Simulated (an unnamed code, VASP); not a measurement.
**One calculation of TiB, two programs**

INCAR

```
ALGO = Normal ; EDIFF = 1E-6
ENCUT = 500 ; GGA = PS
GGA_COMPAT = False ; ISIF = 2
ISMEAR = 0 ; LASPH = True
LCHARG = False ; LREAL = False
LWAVE = False ; NBANDS = 14
NELM = 120 ; PREC = Accurate
SIGMA = 0.15
```

Contents of KPOINTS:

```
k-points
0
Gamma
  20 20 20
```

POSCAR

```
TiB
1.0
    0.0000000000      2.1010000000      2.1010000000
    2.1010000000      0.0000000000      2.1010000000
    2.1010000000      2.1010000000      0.0000000000
Ti B
1 1
Direct
    0.7500000000      0.7500000000      0.7500000000
   -0.0252417937      0.0000000000      0.0000000000
```

Input for the unnamed code:

```yaml
crystal:
  lattice:
    - [0.0, 2.101, 2.101]
    - [2.101, 0.0, 2.101]
    - [2.101, 2.101, 0.0]
  atoms:
    - { symbol: Ti, position: [0.75, 0.75, 0.75] }
    - { symbol: B, position: [-0.0252417937, 0.0, 0.0] }
basis:
  ecutwfc: 420
kpoints:
  mp_grid: { grid: [20, 20, 20] }
hamiltonian:
  xc: pbesol
scf:
  occupations: { method: gaussian, width: 0.15 }
output:
  forces: true
  stress: true
  eigenvalues: true
```

Change from the starting cell: all B atoms moved +0.075 Å, as atom 2 towards its neighbour atom 2 (B) at 2.971 Å.

Alike in both runs: task single point; functional PBEsol; k mesh 20 × 20 × 20; occupations gaussian, width 0.15 eV; no spin polarisation.

|  | VASP | unnamed code |
| --- | --- | --- |
| version | VASP 6.6.1 | unnamed code |
| potentials or method | VASP PAW PBE potentials, release 64 (Ti_sv, B) | scalar-relativistic, plane waves, PAW |
| plane-wave cutoff (eV) | 500 | 420 |
| valence electrons in the cell | 15 | 15 |

The unnamed code gave:

| Item | Value |
| --- | --- |
| gap on the k mesh at the Fermi level (eV) | none |
| rms of the force components (eV/Å) | 0.924 |

Q: Which values does VASP return?

A: gap on the k mesh at the Fermi level (eV): none; rms of the force components (eV/Å): 0.937.

VASP's potentials were made for PBE, not for PBEsol. Atom by atom the forces differ by 0.013 eV/Å (rms over components). A gap of «none» marks a metal or a gap that the smearing closes. With one functional, cell and mesh, what is left measures potentials, basis and numerics.

How long it took:

|  | unnamed code | VASP |
| --- | --- | --- |
| wall time | 78 s | not given |
| run on | 1 thread | 1 core |
| processor | Arm Neoverse N1 | virtual AMD Turin |
| launch command | `dft run input.yaml --threads 1 --pin off --max-ram 2560MiB --backend cpu --events-out ev --progress --plain --runs-dir out` | `mpirun -np 1 vasp_std > vasp.out` |

Each run was timed once on a host shared with other jobs, which can slow it. A run may also have computed things that aren't shown. The unnamed code was a development build.
